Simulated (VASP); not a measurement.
Runs of VASP 6.6.1 on NbRu. The structure is that of space group Pm-3m (No. 221), or close to it. The cells are those of the table. 

```tsv
cell	gap on the mesh (eV)	pressure (GPa)
a = 3.246 Å, 2 atoms	none	-24.8
a = 3.152 Å, 2 atoms	none	-7.5
a = 3.119 Å, 2 atoms	none	(a)
a = 3.184 Å, 2 atoms	none	-14.2
```

Alike in all rows: task single point; level LDA; potentials or basis VASP PAW LDA potentials, release 64 (Ru_pv, Nb_sv); no spin polarisation; k mesh 13 × 13 × 13; cutoff (eV) 500; smearing gaussian 0.05 eV.

Problem. Estimate the missing entries.

Solution. (a) 0.3.

Caveats: the cell stands under tension (at least some runs).

A k mesh can miss the band edges, and the runs leave out spin-orbit coupling on Nb, Ru.

A gap of «none» marks levels without a gap at the run's occupations.

Run times: 4 timed runs behind this (LDA single point; inputs of 2 atoms) needed 20 to 36 s of wall time each, on one MPI rank of AMD EPYC (Zen 3) or Intel Xeon 8481C. Launch command: `mpirun -np 1 vasp_std > vasp.out`. The hosts were shared with other jobs.
